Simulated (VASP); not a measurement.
# HgTe (P1) in VASP: notebook

The runs below take HgTe through single point, with r2SCAN.

Everything below comes from runs of VASP 6.6.1. Logs are shortened: lines on timing, memory, paths and dates and some standing lists are left out, and cuts for length are marked.

## (1) The cell of the first run

The typed cell holds 16 atoms: a = 8.608 Å, b = 8.608 Å, c = 8.608 Å, α = 60.00°, β = 60.00°, γ = 60.00°.

## (2) Single point, r2SCAN

Input file POSCAR:

```
HgTe
1.0
    0.0000000000      6.0869045650      6.0869045650
    6.0869045650      0.0000000000      6.0869045650
    6.0869045650      6.0869045650      0.0000000000
Hg Te
8 8
Direct
    0.0005956229     -0.0003812283     -0.0011320204
    0.0004299394      0.0017404577      0.4983427894
   -0.0006862273      0.4983741683      0.0033286213
   -0.0011597849      0.4985184945      0.5006351697
    0.4992162219     -0.0001679836      0.0001476120
    0.4995723142     -0.0016320282      0.5001860909
    0.5009360616      0.5013765153     -0.0012893253
    0.4992162219      0.5022249762      0.4988958620
    0.2482230473      0.2511999299      0.2507984122
    0.2517329594      0.2496834777      0.7506770397
    0.2497932215      0.7502536718      0.2501319815
    0.2478341797      0.7526507030      0.7493409748
    0.7502448003      0.2518556819      0.2514549856
    0.7503542977      0.2476924000      0.7490186434
    0.7519909259      0.7477464040      0.2522431531
    0.7527814756      0.7488341490      0.7477261967
```

Input file INCAR.step1:

```
SYSTEM = HgTe
ALGO     = Normal         ! electronic algorithm
EDIFF    = 1E-4           ! SCF threshold, eV
ENCUT    = 520            ! plane-wave cutoff, eV
GGA      = PE             ! functional
ISMEAR   = -1             ! smearing method
LASPH    = .TRUE.         ! aspherical terms in the spheres
LCHARG   = .FALSE.        ! write CHGCAR
LREAL    = Auto         
LWAVE    = .TRUE.         ! write WAVECAR
NBANDS   = 86             ! bands
NELM     = 60             ! most SCF steps
PREC     = Accurate       ! precision mode
SIGMA    = 0.02           ! smearing width, eV
```

Input file INCAR.step2:

```
SYSTEM = HgTe
ALGO     = Normal         ! electronic algorithm
EDIFF    = 1E-6           ! SCF threshold, eV
ENCUT    = 520            ! plane-wave cutoff, eV
ISIF     = 2              ! what is computed and relaxed
ISMEAR   = -1             ! smearing method
ISTART   = 1            
LASPH    = .TRUE.         ! aspherical terms in the spheres
LCHARG   = .FALSE.        ! write CHGCAR
LMIXTAU  = .TRUE.       
LREAL    = Auto         
LWAVE    = .FALSE.        ! write WAVECAR
METAGGA  = R2SCAN         ! meta-GGA
NBANDS   = 86             ! bands
NELM     = 60             ! most SCF steps
PREC     = Accurate       ! precision mode
SIGMA    = 0.02           ! smearing width, eV
```

Input file KPOINTS:

```
k-points
0
G
  2 2 2
  0 0 0
```

Potentials or basis: VASP PAW PBE potentials, release 64 (Hg, Te).

Run with:

```sh
$ cat potpaw_PBE.64/Hg/POTCAR potpaw_PBE.64/Te/POTCAR > POTCAR
$ cp INCAR.step1 INCAR
$ mpirun -np 1 vasp_std > vasp.out
$ cp INCAR.step2 INCAR
$ mpirun -np 1 vasp_std > vasp.out
```

OUTCAR:

```text
SYSTEM = HgTe
   EDIFF = 1E-6
   ENCUT = 520
   ISIF = 2
   ISMEAR = -1
   ISTART = 1
   LASPH = .TRUE.
   LREAL = Auto
   METAGGA = R2SCAN
   NELM = 60
   PREC = Accurate

 ion  position               nearest neighbor table
   1  0.001  1.000  0.999-  12 3.02  14 3.04  11 3.05  15 3.05  10 3.05  13 3.07
   2  0.000  0.002  0.498-  14 3.02  13 3.03   9 3.03  12 3.03  11 3.04  16 3.05
   3  0.999  0.498  0.003-  13 3.02   9 3.02  15 3.03  10 3.05  16 3.06  12 3.06
   4  0.999  0.499  0.501-  15 3.01   9 3.03  16 3.03  14 3.04  11 3.06  10 3.06
   5  0.499  1.000  0.000-  10 3.02  11 3.04  14 3.04   9 3.06  16 3.06  15 3.07
   6  0.500  0.998  0.500-  12 3.03  15 3.03   9 3.05  16 3.05  10 3.05  13 3.07
[... 8 lines left out ...]
  15  0.752  0.748  0.252-   4 3.01   3 3.03   8 3.03   6 3.03   1 3.05   5 3.07
  16  0.753  0.749  0.748-   4 3.03   7 3.04   2 3.05   6 3.05   3 3.06   5 3.06

  LATTYP: Found a face centered cubic cell.
 ALAT       =    12.1738091300

  Lattice vectors:

 A1 = (   0.0000000000,   6.0869045650,   6.0869045650)
 A2 = (   6.0869045650,   0.0000000000,   6.0869045650)
 A3 = (   6.0869045650,   6.0869045650,   0.0000000000)

Analysis of symmetry for initial positions (statically):
=====================================================================
 Subroutine PRICEL returns:
 Original cell was already a primitive cell.

 Routine SETGRP: Setting up the symmetry group for a
 face centered cubic supercell.

 Subroutine GETGRP returns: Found  1 space group operations
 (whereof  1 operations were pure point group operations)
 out of a pool of 48 trial point group operations.

The static configuration has the point symmetry C_1 .

Analysis of symmetry for dynamics (positions and initial velocities):
=====================================================================
 Subroutine PRICEL returns:
 Original cell was already a primitive cell.

 Routine SETGRP: Setting up the symmetry group for a
 face centered cubic supercell.

 Subroutine GETGRP returns: Found  1 space group operations
 (whereof  1 operations were pure point group operations)
 out of a pool of 48 trial point group operations.

The dynamic configuration has the point symmetry C_1 .

 Subroutine INISYM returns: Found  1 space group operations
 (whereof  1 operations are pure point group operations),
 and found     1 'primitive' translations

----------------------------------------------------------------------------------------

                                     Primitive cell

  volume of cell :     451.0446

  direct lattice vectors                    reciprocal lattice vectors
     0.000000000  6.086904565  6.086904565    -0.082143558  0.082143558  0.082143558
     6.086904565  0.000000000  6.086904565     0.082143558 -0.082143558  0.082143558
     6.086904565  6.086904565  0.000000000     0.082143558  0.082143558 -0.082143558

  length of vectors
     8.608182989  8.608182989  8.608182989     0.142276816  0.142276816  0.142276816

  position of ions in fractional coordinates (direct lattice)
     0.000595623  0.999618772  0.998867980
     0.000429939  0.001740458  0.498342789
     0.999313773  0.498374168  0.003328621
     0.998840215  0.498518494  0.500635170
     0.499216222  0.999832016  0.000147612
     0.499572314  0.998367972  0.500186091
[... 8 lines left out ...]
     0.751990926  0.747746404  0.252243153
     0.752781476  0.748834149  0.747726197

  ion indices of the primitive-cell ions
   primitive index   ion index
                 1           1
                 2           2
                 3           3
                 4           4
                 5           5
                 6           6
[... 8 lines left out ...]
                15          15
                16          16

----------------------------------------------------------------------------------------

 KPOINTS: k-points

Automatic generation of k-mesh.
 Grid dimensions read from file:
 generate k-points for:    2    2    2

 Generating k-lattice:

  Cartesian coordinates                     Fractional coordinates (reciprocal lattice)
    -0.041071779  0.041071779  0.041071779     0.500000000  0.000000000  0.000000000
     0.041071779 -0.041071779  0.041071779     0.000000000  0.500000000  0.000000000
     0.041071779  0.041071779 -0.041071779     0.000000000  0.000000000  0.500000000

  Length of vectors
     0.071138408  0.071138408  0.071138408

  Shift w.r.t. Gamma in fractional coordinates (k-lattice)
     0.000000000  0.000000000  0.000000000

 Subroutine IBZKPT returns following result:
 ===========================================

 Found      8 irreducible k-points:

 Following reciprocal coordinates:
            Coordinates               Weight
  0.000000  0.000000  0.000000      1.000000
  0.500000  0.000000  0.000000      1.000000
  0.000000  0.500000  0.000000      1.000000
  0.000000  0.000000  0.500000      1.000000
  0.500000  0.500000  0.500000      1.000000
  0.500000  0.500000  0.000000      1.000000
  0.000000  0.500000  0.500000      1.000000
  0.500000  0.000000  0.500000      1.000000
   k-points           NKPTS =      8   k-points in BZ     NKDIM =      8   number of bands    NBANDS=     86
   number of dos      NEDOS =    301   number of ions     NIONS =     16
   total plane-waves  NPLWV = 262144
   dimension x,y,z NGX =    64 NGY =   64 NGZ =   64
   dimension x,y,z NGXF=   128 NGYF=  128 NGZF=  128
   ions per type =               8   8
   NGX,Y,Z   is equivalent  to a cutoff of  12.36, 12.36, 12.36 a.u.
   NGXF,Y,Z  is equivalent  to a cutoff of  24.72, 24.72, 24.72 a.u.
 SYSTEM =  HgTe
   PREC   = accura    normal or accurate (medium, high low for compatibility)
   ISTART =      1    job   : 0-new  1-cont  2-samecut
   ICHARG =      0    charge: 1-file 2-atom 10-const
   ISPIN  =      1    spin polarized calculation?
   LNONCOLLINEAR =      F non collinear calculations
   LSORBIT =      F    spin-orbit coupling
   LASPH  =      T    aspherical Exc in radial PAW
   ENCUT  =  520.0 eV  38.22 Ry    6.18 a.u.  16.01 16.01 16.01*2*pi/ulx,y,z
   NELM   =     60;   NELMIN=  2; NELMDL=  0     # of ELM steps
   EDIFF  = 0.1E-05   stopping-criterion for ELM
   LREAL  =      T    real-space projection
   EDIFFG = 0.1E-04   stopping-criterion for IOM
   NSW    =      0    number of steps for IOM
   IBRION =     -1    ionic relax: 0-MD 1-quasi-New 2-CG
   NFREE  =      0    steps in history (QN), initial steepest desc. (CG)
   ISIF   =      2    stress and relaxation
   ISYM   =      2    0-nonsym 1-usesym 2-fastsym
   POTIM  = 0.5000    time-step for ionic-motion
   TEBEG  =    0.0;   TEEND  =   0.0 temperature during run
   PSTRESS=    0.0 pullay stress
   NELECT =     144.0000    total number of electrons
   NUPDOWN=      -1.0000    fix difference up-down
   EMIN   =  10.00;   EMAX   =-10.00  energy-range for DOS
   EFERMI =   0.00;   METHOD = LEGACY
   ISMEAR =    -1;   SIGMA  =   0.02  broadening in eV -4-tet -1-fermi 0-gaus
   EFERMI_NEDOS =   21; number of points for ismear=-14 and -15
   IALGO  =     38    algorithm
   IMIX   =      4    mixing-type and parameters
     AMIX     =   0.40;   BMIX     =  1.00
     AMIX_MAG =   1.60;   BMIX_MAG =  1.00
  volume/ion in A,a.u.               =      28.19       190.24
  Fermi-wavevector in a.u.,A,eV,Ry     =   1.118895  2.114404 17.033475  1.251925
  Thomas-Fermi vector in A             =   2.255529
   LORBIT       =      0    0 simple, 1 ext, 2 COOP (PROOUT), +10 PAW based schemes
   METAGGA = R2SCAN    functional components
   LHFCALC =     F    Hartree Fock is set to
   AEXX    =    0.0000 exact exchange contribution
   IVDW    =     0    specifies the selected vdW correction
   LEPSILON=     F    determine dielectric tensor
   LRPA    =     F    only Hartree local field effects (RPA)
 non-spin polarized calculation
  energy-cutoff  :      520.00
  volume of cell :      451.04
 maximum number of plane-waves:     12150
   NGX = 33   NGY = 33   NGZ = 33

 number of electron     144.0000013 magnetization

 Free energy of the ion-electron system (eV)
  ---------------------------------------------------
  ext. energy  EPLUGINS =         0.00000000
  ---------------------------------------------------
  free energy    TOTEN  =      -597.54361197 eV

  energy without entropy =     -597.51585443  energy(sigma->0) =     -597.52973320

 E-fermi :   4.6116     XC(G=0): -10.4397

 val. band max:        4.6114778456   @ k =   0.0000   0.0000   0.0000
 cond. band min:       4.6118433042   @ k =   0.0000   0.0000   0.0000
 fundamental gap:      0.0003654586
 Fermi energy:         4.6116056076

 k-point     1 :       0.0000    0.0000    0.0000
  band No.  band energies     occupation
      1      -8.1342      2.00000
      2      -7.0537      2.00000
      3      -7.0531      2.00000
      4      -7.0522      2.00000
      5      -6.7983      2.00000
      6      -6.7982      2.00000
[... 76 lines left out ...]
     83       8.2880      0.00000
     84       8.2913      0.00000

 k-point     2 :       0.5000    0.0000    0.0000
  band No.  band energies     occupation
      1      -7.6010      2.00000
      2      -7.5748      2.00000
      3      -6.9610      2.00000
      4      -6.9542      2.00000
      5      -6.9429      2.00000
      6      -6.9396      2.00000
[... 511 lines left out ...]
     83       9.1035      0.00000
     84       9.1158      0.00000

 k-point     8 :       0.5000    0.0000    0.5000
  band No.  band energies     occupation
      1      -7.5160      2.00000
      2      -7.4989      2.00000
      3      -7.0353      2.00000
      4      -7.0241      2.00000
      5      -7.0231      2.00000
      6      -7.0103      2.00000
[... 76 lines left out ...]
     83       9.1043      0.00000
     84       9.1122      0.00000
 [bands above 84 left out]

------------------------ aborting loop because EDIFF is reached ----------------------------------------

  FORCE on cell =-STRESS in cart. coord.  units (eV):
  Direction    XX          YY          ZZ          XY          YZ          ZX
  --------------------------------------------------------------------------------------
  -------------------------------------------------------------------------------------
  Total        4.7909101      4.8198030      4.8529654     -0.0013213     -0.0023293      0.0015345
  in kB       17.0180240     17.1206558     17.2384535     -0.0046936     -0.0082739      0.0054507
  external PRESSURE =      17.1257111 kB  Pullay stress =       0.0000000 kB

 VOLUME and BASIS-vectors are now :
 -----------------------------------------------------------------------------
  energy-cutoff  :      520.00
  volume of cell :      451.04
      direct lattice vectors                 reciprocal lattice vectors
     0.000000000  6.086904565  6.086904565    -0.082143558  0.082143558  0.082143558
     6.086904565  0.000000000  6.086904565     0.082143558 -0.082143558  0.082143558
     6.086904565  6.086904565  0.000000000     0.082143558  0.082143558 -0.082143558

 POSITION                                       TOTAL-FORCE (eV/Angst)
 -----------------------------------------------------------------------------------
     12.16460      6.08364      6.08821         0.046753     -0.009790      0.019020
      3.04396      3.03598      0.01321        -0.016731      0.004301     -0.020621
      3.05382      6.10299      9.11628        -0.037939     -0.046790      0.025337
      6.08175      9.12716      9.11428         0.016091      0.045065      0.015468
      6.08678      3.03958      9.12456        -0.017530      0.016053     -0.013402
      9.12156      6.08543      9.11782         0.034028      0.019447      0.025400
[... 8 lines left out ...]
      6.08684      6.11268      9.12876         0.047261     -0.094505      0.020297
      9.10942      9.13345      9.14019        -0.012476      0.015216     -0.061978
 -----------------------------------------------------------------------------------
    total drift:                               -0.009034     -0.000797     -0.001301

  FREE ENERGIE OF THE ION-ELECTRON SYSTEM (eV)
  ---------------------------------------------------
  free  energy   TOTEN  =      -597.5436119704 eV

  energy  without entropy=     -597.5158544295  energy(sigma->0) =     -597.52973320
```

It took 53 min on 1 thread of AMD EPYC 7R13, shared host; peak memory 0.71 GiB.

What came out:

| Property | Result |
| --- | --- |
| Free energy | -597.5436 eV |
| Pressure | 1.7 GPa |
| Largest force | 0.131 eV/Å |
| Band gap on the k mesh | zero (filled and empty bands touch) |

Forces on the atoms (eV/Å):
```
Hg   0.047 -0.010  0.019
Hg  -0.017  0.004 -0.021
Hg  -0.038 -0.047  0.025
Hg   0.016  0.045  0.015
Hg  -0.018  0.016 -0.013
Hg   0.034  0.019  0.025
Hg  -0.012 -0.002 -0.001
Hg   0.002  0.011 -0.025
Te  -0.008  0.060  0.094
Te  -0.013 -0.031 -0.017
Te  -0.030 -0.010  0.071
Te  -0.033  0.043 -0.016
Te  -0.066 -0.067 -0.049
Te   0.101  0.048 -0.068
Te   0.047 -0.095  0.020
Te  -0.012  0.015 -0.062
```

Levels at points of the mesh, in eV from the Fermi level:
```csv
k point,band 70,band 71,band 72,band 73,band 74,band 75
"(0.00, 0.00, 0.00)",0.00,0.00,0.00,0.00,0.00,0.00
"(0.50, 0.00, 0.00)",-0.57,-0.56,-0.55,0.20,0.21,0.23
"(0.00, 0.50, 0.00)",-0.57,-0.56,-0.56,0.19,0.21,0.22
"(0.00, 0.00, 0.50)",-0.57,-0.56,-0.55,0.20,0.21,0.23
"(0.50, 0.50, 0.50)",-0.57,-0.56,-0.55,0.20,0.21,0.22
"(0.50, 0.50, 0.00)",-0.22,-0.22,-0.20,0.73,0.73,1.65
"(0.00, 0.50, 0.50)",-0.22,-0.22,-0.20,0.72,0.74,1.65
"(0.50, 0.00, 0.50)",-0.22,-0.22,-0.20,0.71,0.74,1.65
```

Caveat: the k points lie up to 0.45 Å⁻¹ apart; semilocal functionals underestimate gaps, so a narrow gap can read as zero; the PAW data sets were made with another functional, which shifts forces and pressure a little; spin-orbit coupling is left out, which moves the levels of the heavy elements.

## (3) Single point, r2SCAN

Input file POSCAR:

```
HgTe
1.0
    0.0000000000      6.0869045650      6.0869045650
    6.0869045650      0.0000000000      6.0869045650
    6.0869045650      6.0869045650      0.0000000000
Hg Te
8 8
Direct
    0.0011747350     -0.0007300098     -0.0022550871
    0.0008593859      0.0034615295      0.4966902253
   -0.0013653902      0.4967630045      0.0066089421
   -0.0022987053      0.4970324354      0.5012886217
    0.4984441546     -0.0003556816      0.0002994954
    0.4991502606     -0.0032463134      0.5003840569
    0.5018751267      0.5027469985     -0.0025830863
    0.4984265759      0.5044332414      0.4978080349
    0.2465529045      0.2524184474      0.2515677687
    0.2534420383      0.2493682107      0.7513358311
    0.2496449523      0.7505461850      0.2501910427
    0.2457132331      0.7552374037      0.7486987764
    0.7504581272      0.2536737653      0.2528487154
    0.7506247964      0.2453793195      0.7481839827
    0.7538979708      0.7456041000      0.2544378647
    0.7555362419      0.7476069242      0.7455005991
```

Input file INCAR.step1:

```
PREC     = Accurate       # precision mode
ENCUT    = 520            # plane-wave cutoff, eV
ISMEAR   = -1             # smearing method
SIGMA    = 0.02           # smearing width, eV
LREAL    = Auto         
LASPH    = T              # aspherical terms in the spheres
NELM     = 60             # most SCF steps
NBANDS   = 86             # bands
GGA      = PE             # functional
ALGO     = Normal         # electronic algorithm
EDIFF    = 1E-4           # SCF threshold, eV
LWAVE    = T              # write WAVECAR
LCHARG   = F              # write CHGCAR
```

Input file INCAR.step2:

```
PREC     = Accurate       # precision mode
ENCUT    = 520            # plane-wave cutoff, eV
EDIFF    = 1E-6           # SCF threshold, eV
ISMEAR   = -1             # smearing method
SIGMA    = 0.02           # smearing width, eV
LREAL    = Auto         
LASPH    = T              # aspherical terms in the spheres
NELM     = 60             # most SCF steps
ALGO     = Normal         # electronic algorithm
ISIF     = 2              # what is computed and relaxed
LWAVE    = F              # write WAVECAR
LCHARG   = F              # write CHGCAR
METAGGA  = R2SCAN         # meta-GGA
LMIXTAU  = T            
NBANDS   = 86             # bands
ISTART   = 1
```

Input file KPOINTS:

```
regular mesh
0
Gamma
  2 2 2
```

Potentials or basis: VASP PAW PBE potentials, release 64 (Hg, Te).

Run with:

```sh
$ cat potpaw_PBE.64/Hg/POTCAR potpaw_PBE.64/Te/POTCAR > POTCAR
$ cp INCAR.step1 INCAR
$ mpirun -np 1 vasp_std > vasp.out
$ cp INCAR.step2 INCAR
$ mpirun -np 1 vasp_std > vasp.out
```

Wall time 55 min (1 thread of AMD EPYC 7R13, shared host); peak memory 0.72 GiB.

The run converged. Its results:

```
Free energy            : -597.5254 eV
Pressure               : 1.8 GPa
Largest force          : 0.256 eV/Å
Band gap on the k mesh : zero (filled and empty bands touch)
```

Forces in eV/Å, atoms in the order of the input:
```
Hg   0.090 -0.019  0.036
Hg  -0.037  0.011 -0.045
Hg  -0.079 -0.098  0.054
Hg   0.032  0.095  0.037
Hg  -0.035  0.034 -0.020
Hg   0.066  0.040  0.050
Hg  -0.022 -0.003 -0.006
Hg   0.000  0.024 -0.053
Te  -0.005  0.114  0.180
Te  -0.023 -0.055 -0.027
Te  -0.049 -0.022  0.141
Te  -0.064  0.080 -0.029
Te  -0.135 -0.135 -0.099
Te   0.198  0.089 -0.136
Te   0.091 -0.187  0.040
Te  -0.030  0.032 -0.122
```

Levels at points of the mesh, in eV from the Fermi level:
```
           k point  band 68  band 69  band 70  band 71  band 72  band 73  band 74  band 75  band 76  band 77
(0.00, 0.00, 0.00)    -0.91     0.00     0.00     0.00     0.00     0.00     0.00     0.00     0.00     2.75
(0.50, 0.00, 0.00)    -1.53    -0.60    -0.58    -0.56    -0.54     0.18     0.19     0.23     0.26     0.29
(0.00, 0.50, 0.00)    -1.56    -0.58    -0.57    -0.56    -0.55     0.16     0.19     0.21     0.28     0.29
(0.00, 0.00, 0.50)    -1.52    -0.60    -0.57    -0.56    -0.53     0.17     0.19     0.23     0.26     0.30
(0.50, 0.50, 0.50)    -1.53    -0.60    -0.58    -0.55    -0.54     0.16     0.20     0.22     0.27     0.30
(0.50, 0.50, 0.00)    -1.80    -0.25    -0.22    -0.22    -0.18     0.73     0.73     1.65     1.66     2.00
(0.00, 0.50, 0.50)    -1.80    -0.26    -0.22    -0.21    -0.18     0.70     0.76     1.65     1.66     2.02
(0.50, 0.00, 0.50)    -1.80    -0.26    -0.22    -0.22    -0.18     0.70     0.76     1.65     1.66     2.02
```

Caveat: the k points lie up to 0.45 Å⁻¹ apart; semilocal functionals underestimate gaps, so a narrow gap can read as zero; the PAW data sets were made with another functional, which shifts forces and pressure a little; spin-orbit coupling is left out, which moves the levels of the heavy elements.
